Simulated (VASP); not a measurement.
# V (Im-3m) in VASP: notebook

Runs on V. Level: PBE. Tasks: single point.

All numbers are computed with VASP 6.6.1; they aren't measurements. Logs are shortened: lines on timing, memory, paths and dates and some standing lists are left out, and cuts for length are marked.

## 1. The cell of the first run

Symmetry: Im-3m, No. 229, cubic system. The conventional cell has a = 3.040 Å, b = 3.040 Å, c = 3.040 Å, α = 90.00°, β = 90.00°, γ = 90.00°. V (site symmetry m-3m) has 14 V at 2.63 to 3.04 Å within 3.5 Å.

## 2. Single point, PBE, collinear spin, antiferromagnetic start

Contents of INCAR:

```
ALGO = Normal
EDIFF = 1E-6
ENCUT = 500
GGA = PE
GGA_COMPAT = F
ISIF = 2
ISMEAR = -1
ISPIN = 2
LASPH = T
LCHARG = F
LMAXMIX = 4
LORBIT = 11
LREAL = F
LWAVE = F
MAGMOM = 2 -2
NBANDS = 24
NELM = 200
PREC = Accurate
SIGMA = 0.1
```

Contents of KPOINTS:

```
k-points
0
Gamma
  10 10 10
```

Contents of POSCAR:

```
V
1.0
    3.0400000000      0.0000000000      0.0000000000
    0.0000000000      3.0400000000      0.0000000000
    0.0000000000      0.0000000000      3.0400000000
V
2
Direct
    0.0000000000      0.0000000000      0.0000000000
    0.5000000000      0.5000000000      0.5000000000
```

Potentials or basis: VASP PAW PBE potentials, release 64 (V_sv).

Run with:

```bash
cat potpaw_PBE.64/V_sv/POTCAR > POTCAR
mpirun -np 1 vasp_std > vasp.out
```

OUTCAR:

```text
EDIFF = 1E-6
   ENCUT = 500
   GGA = PE
   ISIF = 2
   ISMEAR = -1
   ISPIN = 2
   LASPH = T
   LORBIT = 11
   LREAL = F
   NELM = 200
   PREC = Accurate

 ion  position               nearest neighbor table
   1  0.000  0.000  0.000-   2 2.63   2 2.63   2 2.63   2 2.63   2 2.63   2 2.63   2 2.63   2 2.63

   2  0.500  0.500  0.500-   1 2.63   1 2.63   1 2.63   1 2.63   1 2.63   1 2.63   1 2.63   1 2.63

  LATTYP: Found a simple cubic cell.
 ALAT       =     3.0400000000

  Lattice vectors:

 A1 = (   3.0400000000,   0.0000000000,   0.0000000000)
 A2 = (   0.0000000000,   3.0400000000,   0.0000000000)
 A3 = (   0.0000000000,   0.0000000000,   3.0400000000)

Analysis of symmetry for initial positions (statically):
=====================================================================
 Subroutine PRICEL returns following result:

  LATTYP: Found a body centered cubic cell.
 ALAT       =     3.0400000000

  Lattice vectors:

 A1 = (   1.5200000000,   1.5200000000,  -1.5200000000)
 A2 = (  -1.5200000000,   1.5200000000,   1.5200000000)
 A3 = (   1.5200000000,  -1.5200000000,   1.5200000000)

   2 primitive cells build up your supercell.

 Routine SETGRP: Setting up the symmetry group for a
 simple cubic supercell.

 Subroutine GETGRP returns: Found 48 space group operations
 (whereof 48 operations were pure point group operations)
 out of a pool of 48 trial point group operations.

The static configuration has the point symmetry O_h .

Analysis of symmetry for dynamics (positions and initial velocities):
=====================================================================
 Subroutine PRICEL returns following result:

  LATTYP: Found a body centered cubic cell.
 ALAT       =     3.0400000000

  Lattice vectors:

 A1 = (   1.5200000000,   1.5200000000,  -1.5200000000)
 A2 = (  -1.5200000000,   1.5200000000,   1.5200000000)
 A3 = (   1.5200000000,  -1.5200000000,   1.5200000000)

   2 primitive cells build up your supercell.

 Routine SETGRP: Setting up the symmetry group for a
 simple cubic supercell.

 Subroutine GETGRP returns: Found 48 space group operations
 (whereof 48 operations were pure point group operations)
 out of a pool of 48 trial point group operations.

The dynamic configuration has the point symmetry O_h .

Analysis of structural, dynamic, and magnetic symmetry:
=====================================================================
 Subroutine PRICEL returns following result:

  LATTYP: Found a body centered cubic cell.
 ALAT       =     3.0400000000

  Lattice vectors:

 A1 = (   1.5200000000,   1.5200000000,  -1.5200000000)
 A2 = (  -1.5200000000,   1.5200000000,   1.5200000000)
 A3 = (   1.5200000000,  -1.5200000000,   1.5200000000)

   2 primitive cells build up your supercell.

 Routine SETGRP: Setting up the symmetry group for a
 simple cubic supercell.

 Subroutine GETGRP returns: Found 48 space group operations
 (whereof 48 operations were pure point group operations)
 out of a pool of 48 trial point group operations.

The overall configuration has the point symmetry O_h .

 Subroutine INISYM returns: Found 48 space group operations
 (whereof 48 operations are pure point group operations),
 and found     2 'primitive' translations

----------------------------------------------------------------------------------------

                                     Primitive cell

  volume of cell :      14.0472

  direct lattice vectors                    reciprocal lattice vectors
     1.520000000  1.520000000 -1.520000000     0.328947368  0.328947368  0.000000000
    -1.520000000  1.520000000  1.520000000    -0.000000000  0.328947368  0.328947368
     1.520000000 -1.520000000  1.520000000     0.328947368  0.000000000  0.328947368

  length of vectors
     2.632717228  2.632717228  2.632717228     0.465201830  0.465201830  0.465201830

  position of ions in fractional coordinates (direct lattice)
     0.000000000  0.000000000  0.000000000

  ion indices of the primitive-cell ions
   primitive index   ion index
                 1           1

----------------------------------------------------------------------------------------

 KPOINTS: k-points

Automatic generation of k-mesh.
 Grid dimensions read from file:
 generate k-points for:   10   10   10

 Generating k-lattice:

  Cartesian coordinates                     Fractional coordinates (reciprocal lattice)
     0.032894737  0.000000000  0.000000000     0.100000000  0.000000000  0.000000000
     0.000000000  0.032894737  0.000000000     0.000000000  0.100000000  0.000000000
     0.000000000  0.000000000  0.032894737     0.000000000  0.000000000  0.100000000

  Length of vectors
     0.032894737  0.032894737  0.032894737

  Shift w.r.t. Gamma in fractional coordinates (k-lattice)
     0.000000000  0.000000000  0.000000000

 Subroutine IBZKPT returns following result:
 ===========================================

 Found     56 irreducible k-points:

 Following reciprocal coordinates:
            Coordinates               Weight
  0.000000  0.000000  0.000000      1.000000
  0.100000  0.000000  0.000000      6.000000
  0.200000  0.000000  0.000000      6.000000
  0.300000  0.000000  0.000000      6.000000
  0.400000  0.000000  0.000000      6.000000
  0.500000  0.000000  0.000000      3.000000
[... 16 lines left out ...]
  0.200000  0.100000  0.100000     24.000000
  0.300000  0.100000  0.100000     24.000000
 [... further k-points ...]
   k-points           NKPTS =     56   k-points in BZ     NKDIM =     56   number of bands    NBANDS=     24
   number of dos      NEDOS =    301   number of ions     NIONS =      2
   total plane-waves  NPLWV =  13824
   dimension x,y,z NGX =    24 NGY =   24 NGZ =   24
   dimension x,y,z NGXF=    48 NGYF=   48 NGZF=   48
   ions per type =               2
   NGX,Y,Z   is equivalent  to a cutoff of  13.12, 13.12, 13.12 a.u.
   NGXF,Y,Z  is equivalent  to a cutoff of  26.25, 26.25, 26.25 a.u.
 SYSTEM =  unknown system
   PREC   = accura    normal or accurate (medium, high low for compatibility)
   ISTART =      0    job   : 0-new  1-cont  2-samecut
   ICHARG =      2    charge: 1-file 2-atom 10-const
   ISPIN  =      2    spin polarized calculation?
   LNONCOLLINEAR =      F non collinear calculations
   LSORBIT =      F    spin-orbit coupling
   LASPH  =      T    aspherical Exc in radial PAW
   ENCUT  =  500.0 eV  36.75 Ry    6.06 a.u.   5.54  5.54  5.54*2*pi/ulx,y,z
   NELM   =    200;   NELMIN=  2; NELMDL= -5     # of ELM steps
   EDIFF  = 0.1E-05   stopping-criterion for ELM
   LREAL  =      F    real-space projection
   EDIFFG = 0.1E-04   stopping-criterion for IOM
   NSW    =      0    number of steps for IOM
   IBRION =     -1    ionic relax: 0-MD 1-quasi-New 2-CG
   NFREE  =      0    steps in history (QN), initial steepest desc. (CG)
   ISIF   =      2    stress and relaxation
   ISYM   =      2    0-nonsym 1-usesym 2-fastsym
   POTIM  = 0.5000    time-step for ionic-motion
   TEBEG  =    0.0;   TEEND  =   0.0 temperature during run
   PSTRESS=    0.0 pullay stress
   NELECT =      26.0000    total number of electrons
   NUPDOWN=      -1.0000    fix difference up-down
   EMIN   =  10.00;   EMAX   =-10.00  energy-range for DOS
   EFERMI =   0.00;   METHOD = LEGACY
   ISMEAR =    -1;   SIGMA  =   0.10  broadening in eV -4-tet -1-fermi 0-gaus
   EFERMI_NEDOS =   21; number of points for ismear=-14 and -15
   IALGO  =     38    algorithm
   IMIX   =      4    mixing-type and parameters
     AMIX     =   0.40;   BMIX     =  1.00
     AMIX_MAG =   1.60;   BMIX_MAG =  1.00
  volume/ion in A,a.u.               =      14.05        94.80
  Fermi-wavevector in a.u.,A,eV,Ry     =   1.595361  3.014796 34.629241  2.545177
  Thomas-Fermi vector in A             =   2.693292
   LORBIT       =     11    0 simple, 1 ext, 2 COOP (PROOUT), +10 PAW based schemes
   GGA     = PE    functional components
   LHFCALC =     F    Hartree Fock is set to
   AEXX    =    0.0000 exact exchange contribution
   IVDW    =     0    specifies the selected vdW correction
   LEPSILON=     F    determine dielectric tensor
   LRPA    =     F    only Hartree local field effects (RPA)
 spin polarized calculation
  energy-cutoff  :      500.00
  volume of cell :       28.09
 maximum number of plane-waves:       739
 NGX is ok and might be reduce to    24

 number of electron      25.9999992 magnetization       0.0000000

 number of electron      25.9999992 magnetization      -0.0000000

 Free energy of the ion-electron system (eV)
  ---------------------------------------------------
  ext. energy  EPLUGINS =         0.00000000
  ---------------------------------------------------
  free energy    TOTEN  =       -18.01856095 eV

  energy without entropy =      -17.89874544  energy(sigma->0) =      -17.95865319

 E-fermi :   9.2139     XC(G=0): -12.6786

 val. band max:        9.2030648178   @ k =   0.5000   0.3000   0.0000
 cond. band min:       9.2245163531   @ k =   0.4000   0.2000   0.1000
 fundamental gap:      0.0214515353
 Fermi energy:         9.2138956878

 spin component 1

 k-point     1 :       0.0000    0.0000    0.0000
  band No.  band energies     occupation
      1     -54.5747      1.00000
      2     -54.2913      1.00000
      3     -28.4799      1.00000
      4     -28.4799      1.00000
      5     -28.4799      1.00000
      6     -27.9392      1.00000
[... 637 lines left out ...]
     23      26.1504      0.00000
     24      26.8668      0.00000

 [... further k-points ...]

 spin component 2

 k-point     1 :       0.0000    0.0000    0.0000
  band No.  band energies     occupation
      1     -54.5747      1.00000
      2     -54.2913      1.00000
      3     -28.4799      1.00000
      4     -28.4799      1.00000
      5     -28.4799      1.00000
      6     -27.9392      1.00000
[... 637 lines left out ...]
     23      26.1504      0.00000
     24      26.8668      0.00000

 [... further k-points ...]

------------------------ aborting loop because EDIFF is reached ----------------------------------------

  FORCE on cell =-STRESS in cart. coord.  units (eV):
  Direction    XX          YY          ZZ          XY          YZ          ZX
  --------------------------------------------------------------------------------------
  -------------------------------------------------------------------------------------
  Total       -1.1812389     -1.1812389     -1.1812389      0.0000000     -0.0000000     -0.0000000
  in kB      -67.3639548    -67.3639548    -67.3639548      0.0000000     -0.0000000     -0.0000000
  external PRESSURE =     -67.3639548 kB  Pullay stress =       0.0000000 kB

 VOLUME and BASIS-vectors are now :
 -----------------------------------------------------------------------------
  energy-cutoff  :      500.00
  volume of cell :       28.09
      direct lattice vectors                 reciprocal lattice vectors
     3.040000000  0.000000000  0.000000000     0.328947368  0.000000000  0.000000000
     0.000000000  3.040000000  0.000000000     0.000000000  0.328947368  0.000000000
     0.000000000  0.000000000  3.040000000     0.000000000  0.000000000  0.328947368

 POSITION                                       TOTAL-FORCE (eV/Angst)
 -----------------------------------------------------------------------------------
      0.00000      0.00000      0.00000         0.000000     -0.000000     -0.000000
      1.52000      1.52000      1.52000        -0.000000      0.000000      0.000000
 -----------------------------------------------------------------------------------
    total drift:                                0.000000      0.000000     -0.000000

  FREE ENERGIE OF THE ION-ELECTRON SYSTEM (eV)
  ---------------------------------------------------
  free  energy   TOTEN  =       -18.0185609475 eV

  energy  without entropy=      -17.8987454372  energy(sigma->0) =      -17.95865319

 total charge

# of ion       s       p       d       tot
------------------------------------------
    1        2.329   6.209   3.043  11.582
    2        2.329   6.209   3.043  11.582
--------------------------------------------------
tot          4.659  12.418   6.086  23.163

 magnetization (x)

# of ion       s       p       d       tot
------------------------------------------
    1        0.000   0.000   0.000   0.000
    2       -0.000  -0.000  -0.000  -0.000
--------------------------------------------------
tot          0.000   0.000   0.000   0.000
```

Wall time 46 s (1 thread of Intel Xeon 8481C, shared host); peak memory 0.18 GiB.

Results:

```
Free energy                                           : -18.0186 eV
Pressure                                              : -6.7 GPa
Band gap on the k mesh                                : zero (filled and empty bands overlap)
Net moment                                            : 0.00 μB per cell
Valence electrons inside the program's atomic spheres : V 11.58
```

Caveat: the cell stands under tension; the moments typed at the start vanished in this run.

[end of part 1 of 2]

The gap in the log of VASP goes by the Fermi energy; the results here count the filled bands.